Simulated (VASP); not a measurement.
# Ga11N10 in VASP: single point with PBEsol

Aim: the single point of Ga11N10 with PBEsol.

All numbers are computed with VASP 6.6.1; they aren't measurements. Logs are shortened: lines on timing, memory, paths and dates and some standing lists are left out, and cuts for length are marked.

## (1) The cell of the first run

The cell holds a slab with vacuum, 21 atoms: a = 4.498 Å, b = 5.509 Å, c = 25.058 Å, α = 90.00°, β = 90.00°, γ = 114.09°.

## (2) Single point, PBEsol

The input, INCAR:

```
SYSTEM = Ga11N10
ALGO = Normal ; DIPOL = 0.5 0.5 0.500
EDIFF = 1E-6 ; ENCUT = 520
GGA = PS ; GGA_COMPAT = .FALSE.
IDIPOL = 3 ; ISIF = 2
ISMEAR = 0 ; LASPH = .TRUE.
LCHARG = .FALSE. ; LDIPOL = .TRUE.
LREAL = .FALSE. ; LWAVE = .FALSE.
NBANDS = 112 ; NELM = 120
NELMDL = -8 ; PREC = Accurate
SIGMA = 0.05
```

The input, KPOINTS:

```
k-points
0
G
  7 5 1
  0 0 0
```

The input, POSCAR:

```
Ga11N10
1.0
    4.4982301441      0.0000000000      0.0000000000
   -2.2491150720      5.0291741903      0.0000000000
    0.0000000000      0.0000000000     25.0583483806
Ga N
11 10
Direct
    0.8072931575      0.4480831437      0.3108448548
    0.3902143503      0.8028289895      0.3376550173
    0.0928949329      0.1919327964      0.3771364417
    0.7915560758      0.5999539059      0.4209065045
    0.4969050594      0.0014072330      0.4593077345
    0.1921633610      0.3999798138      0.4999924214
    0.8954740743      0.7985807816      0.5406932669
    0.5915221430      0.2000608765      0.5791046012
    0.3010411911      0.6080395418      0.6228344087
   -0.0126667155     -0.0027601971      0.6623483075
    0.7592017406      0.3518733077      0.6891623857
    0.7751565008      0.1009253277      0.3205571088
    0.4943578748      0.5026926250      0.3587090825
    0.1894584334      0.8974752190      0.4002120288
    0.8968088482      0.3004719587      0.4393420970
    0.5925534767      0.7002216737      0.4805590046
    0.2923003997      0.0997154515      0.5194721596
   -0.0036783726      0.4994593985      0.5606822007
    0.6919071829      0.9025442655      0.5998133367
    0.3916211140      0.2974218609      0.6413558832
    0.0739151717      0.6990920270      0.6793111540
```

Potentials or basis: VASP PAW PBE potentials, release 64 (Ga_d, N).

Launch:

```console
> cat potpaw_PBE.64/Ga_d/POTCAR potpaw_PBE.64/N/POTCAR > POTCAR
> mpirun -np 1 vasp_std > vasp.out
```

OUTCAR:

```text
SYSTEM = Ga11N10
   EDIFF = 1E-6
   ENCUT = 520
   GGA = PS
   ISIF = 2
   ISMEAR = 0
   LASPH = .TRUE.
   LREAL = .FALSE.
   NELM = 120
   NELMDL = -8
   PREC = Accurate

 ion  position               nearest neighbor table
   1  0.807  0.448  0.311-  12 1.87  13 1.96   2 2.64   3 2.81   4 2.89
   2  0.390  0.803  0.338-  12 1.89  13 1.97  14 1.98   1 2.64
   3  0.093  0.192  0.377-  12 1.93  14 1.93  13 1.97  15 2.00   1 2.81
   4  0.792  0.600  0.421-  16 1.94  14 1.94  15 1.95  13 1.98   1 2.89
   5  0.497  0.001  0.459-  15 1.94  14 1.95  16 1.95  17 1.95
   6  0.192  0.400  0.500-  15 1.94  18 1.95  16 1.95  17 1.95
   7  0.895  0.799  0.541-  18 1.94  19 1.95  17 1.95  16 1.95
   8  0.592  0.200  0.579-  17 1.93  19 1.94  18 1.95  20 1.98  11 2.89
   9  0.301  0.608  0.623-  21 1.93  19 1.93  20 1.97  18 2.00  11 2.81
  10  0.987  0.997  0.662-  21 1.88  20 1.97  19 1.98  11 2.64
  11  0.759  0.352  0.689-  21 1.87  20 1.96  10 2.64   9 2.81   8 2.89
  12  0.775  0.101  0.321-   1 1.87   2 1.89   3 1.93
  13  0.494  0.503  0.359-   1 1.96   2 1.97   3 1.97   4 1.98
  14  0.189  0.897  0.400-   3 1.93   4 1.94   5 1.95   2 1.98
  15  0.897  0.300  0.439-   6 1.94   5 1.94   4 1.95   3 2.00
  16  0.593  0.700  0.481-   4 1.94   6 1.95   5 1.95   7 1.95
  17  0.292  0.100  0.519-   8 1.93   6 1.95   7 1.95   5 1.95
  18  0.996  0.499  0.561-   7 1.94   6 1.95   8 1.95   9 2.00
  19  0.692  0.903  0.600-   9 1.93   8 1.94   7 1.95  10 1.98
  20  0.392  0.297  0.641-  11 1.96  10 1.97   9 1.97   8 1.98
  21  0.074  0.699  0.679-  11 1.87  10 1.88   9 1.93

  LATTYP: Found a base centered orthorhombic cell.
 ALAT       =     4.4982301441
 B/A-ratio  =     2.2360679775
 C/A-ratio  =     5.5707128310

  Lattice vectors:

 A1 = (   2.2491150720,  -5.0291741903,   0.0000000000)
 A2 = (   2.2491150721,   5.0291741903,   0.0000000000)
 A3 = (   0.0000000000,   0.0000000000,  25.0583483806)

Analysis of symmetry for initial positions (statically):
=====================================================================
 Subroutine PRICEL returns:
 Original cell was already a primitive cell.

 Routine SETGRP: Setting up the symmetry group for a
 base centered orthorhombic supercell.

 Subroutine GETGRP returns: Found  1 space group operations
 (whereof  1 operations were pure point group operations)
 out of a pool of  8 trial point group operations.

The static configuration has the point symmetry C_1 .

Analysis of symmetry for dynamics (positions and initial velocities):
=====================================================================
 Subroutine PRICEL returns:
 Original cell was already a primitive cell.

 Routine SETGRP: Setting up the symmetry group for a
 base centered orthorhombic supercell.

 Subroutine GETGRP returns: Found  1 space group operations
 (whereof  1 operations were pure point group operations)
 out of a pool of  8 trial point group operations.

The dynamic configuration has the point symmetry C_1 .

 Subroutine INISYM returns: Found  1 space group operations
 (whereof  1 operations are pure point group operations),
 and found     1 'primitive' translations

----------------------------------------------------------------------------------------

                                     Primitive cell

  volume of cell :     566.8796

  direct lattice vectors                    reciprocal lattice vectors
     4.498230144  0.000000000  0.000000000     0.222309657  0.099419901  0.000000000
    -2.249115072  5.029174190  0.000000000     0.000000000  0.198839802  0.000000000
     0.000000000  0.000000000 25.058348381     0.000000000  0.000000000  0.039906860

  length of vectors
     4.498230144  5.509184299 25.058348381     0.243528028  0.198839802  0.039906860

  position of ions in fractional coordinates (direct lattice)
     0.807293157  0.448083144  0.310844855
     0.390214350  0.802828989  0.337655017
     0.092894933  0.191932796  0.377136442
[... 75 lines left out ...]
|                                                                             |
|        The reciprocal lattice is base centered orthorhombic,                |
|        whereas your k-lattice is simple monoclinic.                         |
|                                                                             |
|     Results are often still useful ...                                      |
|                                                                             |
 -----------------------------------------------------------------------------

 WARNING: IBZKPT: internal override: KBLOWUP is changed to .FALSE.
      ... skipping the blow-up phase ...

 Subroutine IBZKPT returns following result:
 ===========================================

 Found     18 irreducible k-points:

 Following reciprocal coordinates:
            Coordinates               Weight
  0.000000  0.000000  0.000000      1.000000
  0.142857 -0.000000  0.000000      2.000000
  0.285714  0.000000  0.000000      2.000000
  0.428571 -0.000000  0.000000      2.000000
  0.000000  0.200000  0.000000      2.000000
  0.142857  0.200000  0.000000      2.000000
[... 10 lines left out ...]
 -0.285714  0.400000  0.000000      2.000000
 -0.142857  0.400000  0.000000      2.000000
   k-points           NKPTS =     18   k-points in BZ     NKDIM =     18   number of bands    NBANDS=    112
   number of dos      NEDOS =    301   number of ions     NIONS =     21
   total plane-waves  NPLWV = 290304
   dimension x,y,z NGX =    36 NGY =   42 NGZ =  192
   dimension x,y,z NGXF=    72 NGYF=   84 NGZF=  384
   ions per type =              11  10
   NGX,Y,Z   is equivalent  to a cutoff of  13.30, 12.67, 12.74 a.u.
   NGXF,Y,Z  is equivalent  to a cutoff of  26.61, 25.35, 25.48 a.u.
 SYSTEM =  Ga11N10
   PREC   = accura    normal or accurate (medium, high low for compatibility)
   ISTART =      0    job   : 0-new  1-cont  2-samecut
   ICHARG =      2    charge: 1-file 2-atom 10-const
   ISPIN  =      1    spin polarized calculation?
   LNONCOLLINEAR =      F non collinear calculations
   LSORBIT =      F    spin-orbit coupling
   LASPH  =      T    aspherical Exc in radial PAW
   ENCUT  =  520.0 eV  38.22 Ry    6.18 a.u.   8.36 10.24 46.59*2*pi/ulx,y,z
   NELM   =    120;   NELMIN=  2; NELMDL= -8     # of ELM steps
   EDIFF  = 0.1E-05   stopping-criterion for ELM
   LREAL  =      F    real-space projection
   EDIFFG = 0.1E-04   stopping-criterion for IOM
   NSW    =      0    number of steps for IOM
   IBRION =     -1    ionic relax: 0-MD 1-quasi-New 2-CG
   NFREE  =      0    steps in history (QN), initial steepest desc. (CG)
   ISIF   =      2    stress and relaxation
   ISYM   =      2    0-nonsym 1-usesym 2-fastsym
   POTIM  = 0.5000    time-step for ionic-motion
   TEBEG  =    0.0;   TEEND  =   0.0 temperature during run
   PSTRESS=    0.0 pullay stress
   NELECT =     193.0000    total number of electrons
   NUPDOWN=      -1.0000    fix difference up-down
   EMIN   =  10.00;   EMAX   =-10.00  energy-range for DOS
   EFERMI =   0.00;   METHOD = LEGACY
   ISMEAR =     0;   SIGMA  =   0.05  broadening in eV -4-tet -1-fermi 0-gaus
   EFERMI_NEDOS =   21; number of points for ismear=-14 and -15
   IALGO  =     38    algorithm
   IMIX   =      4    mixing-type and parameters
     AMIX     =   0.40;   BMIX     =  1.00
     AMIX_MAG =   1.60;   BMIX_MAG =  1.00
  volume/ion in A,a.u.               =      26.99       182.17
  Fermi-wavevector in a.u.,A,eV,Ry     =   1.143134  2.160209 17.779474  1.306755
  Thomas-Fermi vector in A             =   2.279830
   LORBIT       =      0    0 simple, 1 ext, 2 COOP (PROOUT), +10 PAW based schemes
   GGA     = PS    functional components
   LHFCALC =     F    Hartree Fock is set to
   AEXX    =    0.0000 exact exchange contribution
   IVDW    =     0    specifies the selected vdW correction
   LEPSILON=     F    determine dielectric tensor
   LRPA    =     F    only Hartree local field effects (RPA)
 non-spin polarized calculation
 Gauss-broadening in eV      SIGMA  =   0.05
  energy-cutoff  :      520.00
  volume of cell :      566.88
 maximum number of plane-waves:     15314
 NGX is ok and might be reduce to    36

 dipolmoment           0.000000      0.000000      0.033845 electrons x Angstroem

 number of electron     193.0000015 magnetization

 dipolmoment           0.000000      0.000000     -0.002211 electrons x Angstroem

 Free energy of the ion-electron system (eV)
  ---------------------------------------------------
  ext. energy  EPLUGINS =         0.00000000
  ---------------------------------------------------
  free energy    TOTEN  =      -128.26049897 eV

  energy without entropy =     -128.24816067  energy(sigma->0) =     -128.25432982

 E-fermi :  -0.4089     XC(G=0):  -5.8001

 val. band max:       -0.4100508578   @ k =  -0.4286   0.2000   0.0000
 cond. band min:      -0.3922029054   @ k =  -0.4286   0.2000   0.0000
 fundamental gap:      0.0178479524
 Fermi energy:        -0.4088949286

 k-point     1 :       0.0000    0.0000    0.0000
  band No.  band energies     occupation
      1     -16.7701      2.00000
      2     -16.3572      2.00000
      3     -16.0197      2.00000
      4     -15.8691      2.00000
      5     -15.8043      2.00000
      6     -15.7906      2.00000
[... 1987 lines left out ...]
    107       4.6719      0.00000
    108       4.9409      0.00000
 [bands above 108 left out]

------------------------ aborting loop because EDIFF is reached ----------------------------------------

 vacuum level on the upper side and lower side of the slab       (xc-potential included)        -0.185        -0.167

  FORCE on cell =-STRESS in cart. coord.  units (eV):
  Direction    XX          YY          ZZ          XY          YZ          ZX
  --------------------------------------------------------------------------------------
  -------------------------------------------------------------------------------------
  Total       -2.1837699     -3.7779844     -0.2267002      0.0160314      0.0251996     -0.0010677
  in kB       -6.1720106    -10.6777550     -0.6407250      0.0453098      0.0712220     -0.0030176
  external PRESSURE =      -5.8301636 kB  Pullay stress =       0.0000000 kB

 VOLUME and BASIS-vectors are now :
 -----------------------------------------------------------------------------
  energy-cutoff  :      520.00
  volume of cell :      566.88
      direct lattice vectors                 reciprocal lattice vectors
     4.498230144  0.000000000  0.000000000     0.222309657  0.099419901  0.000000000
    -2.249115072  5.029174190  0.000000000     0.000000000  0.198839802  0.000000000
     0.000000000  0.000000000 25.058348381     0.000000000  0.000000000  0.039906860

 POSITION                                       TOTAL-FORCE (eV/Angst)
 -----------------------------------------------------------------------------------
      2.62360      2.25349      7.78926         0.004983     -0.015989      0.000865
     -0.05038      4.03757      8.46108         0.014861      0.009079     -0.006022
     -0.01382      0.96526      9.45042         0.008100     -0.006440     -0.006862
      2.21124      3.01727     10.54722         0.004612      0.005114      0.000026
      2.23203      0.00708     11.50949        -0.000620     -0.002833     -0.003768
     -0.03521      2.01157     12.52898         0.001170      0.000943     -0.000076
[... 13 lines left out ...]
      1.09267      1.49579     16.07132        -0.002175      0.004082     -0.000268
     -1.23985      3.51586     17.02242        -0.021283     -0.008545     -0.012289
 -----------------------------------------------------------------------------------
    total drift:                                0.001290      0.000144      0.000054

  FREE ENERGIE OF THE ION-ELECTRON SYSTEM (eV)
  ---------------------------------------------------
  free  energy   TOTEN  =      -128.2604989748 eV

  energy  without entropy=     -128.2481606708  energy(sigma->0) =     -128.25432982

 vacuum level on the upper side and lower side of the slab         4.420         4.439
```

Wall time 40 min (1 thread of AMD EPYC 9R45 (Zen 5), shared host); peak memory 1.1 GiB.

Results:

* Free energy: -128.2605 eV
* Largest force: 0.026 eV/Å
* Band gap on the k mesh: zero (an odd number of electrons rules out a gap without spin polarisation)

Forces on the atoms (eV/Å):
```
Ga   0.005 -0.016  0.001
Ga   0.015  0.009 -0.006
Ga   0.008 -0.006 -0.007
Ga   0.005  0.005  0.000
Ga  -0.001 -0.003 -0.004
Ga   0.001  0.001  0.000
Ga  -0.001  0.002  0.004
Ga   0.005 -0.005 -0.001
Ga   0.008  0.005  0.007
Ga   0.014 -0.009  0.006
Ga   0.005  0.016 -0.001
N   -0.021  0.009  0.012
N   -0.002 -0.004  0.001
N   -0.005  0.004  0.005
N   -0.004  0.001  0.007
N    0.000 -0.002 -0.002
N    0.000  0.002  0.002
N   -0.003 -0.001 -0.007
N   -0.005 -0.004 -0.004
N   -0.002  0.004  0.000
N   -0.021 -0.009 -0.012
```

Levels at points of the mesh, in eV from the Fermi level:
```
           k point  band 94  band 95  band 96  band 97  band 98  band 99  band 100  band 101
(0.00, 0.00, 0.00)    -0.77    -0.58    -0.51     0.10     2.06     2.24      2.57      3.43
```

Caveat: the PAW data sets were made with another functional, which shifts forces and pressure a little; an odd number of electrons without spin polarisation forces a metal; a magnetic or distorted state may lie lower.
